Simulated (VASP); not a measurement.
Input of a VASP 6.6.1 run:

The input INCAR:

```
SYSTEM = SnO
ALGO     = Normal         ! electronic algorithm
EDIFF    = 1E-6           ! SCF threshold, eV
ENCUT    = 1340           ! plane-wave cutoff, eV
GGA      = RE             ! functional
GGA_COMPAT= .False.      
ISIF     = 2              ! what is computed and relaxed
ISMEAR   = -1             ! smearing method
LASPH    = .True.         ! aspherical terms in the spheres
LCHARG   = .False.        ! write CHGCAR
LREAL    = .False.        ! projectors in reciprocal space
LWAVE    = .False.        ! write WAVECAR
NBANDS   = 28             ! bands
NELM     = 120            ! most SCF steps
PREC     = Accurate       ! precision mode
SIGMA    = 0.05           ! smearing width, eV
```

The input KPOINTS:

```
k-points
0
Gamma
  7 7 6
  0 0 0
```

File POSCAR:

```
SnO
1.0
    3.8996012942      0.0000000000      0.0000000000
    0.0000000000      3.8996012942      0.0000000000
    0.0000000000      0.0000000000      5.3799140318
Sn O
2 2
Direct
    0.5000000000      0.0000000000      0.7837663450
    0.0000000000      0.5000000000      0.2162336550
    0.0000000000      0.0000000000      0.0000000000
    0.5000000000      0.5000000000      0.0000000000
```

Potentials or basis: VASP PAW PBE potentials, release 64 (Sn_d, O_h).

The run is started by

```console
$ cat potpaw_PBE.64/Sn_d/POTCAR potpaw_PBE.64/O_h/POTCAR > POTCAR
$ mpirun -np 1 vasp_std > vasp.out
```

**Question.** Estimate the band gap on the k mesh.

**Answer.** 1.20 eV (least direct gap 1.80 eV).

**Question.** Predict the pressure.

**Answer.** 0.1 GPa.

**Question.** Estimate the largest force.

**Answer.** 0.068 eV/Å.

Forces on the atoms (eV/Å):
```
Sn   0.000  0.000 -0.068
Sn   0.000  0.000  0.068
O    0.000  0.000  0.000
O    0.000  0.000  0.000
```

Caveat: the PAW data sets were made with another functional, which shifts forces and pressure a little; spin-orbit coupling is left out, which moves the levels of the heavy elements. A k mesh can miss the band edges.

Timing: the revPBE single point behind this (4 atoms in its input) needed 6.5 min on one MPI rank of AMD EPYC 7R43 (Zen 3). The host was shared with other jobs.
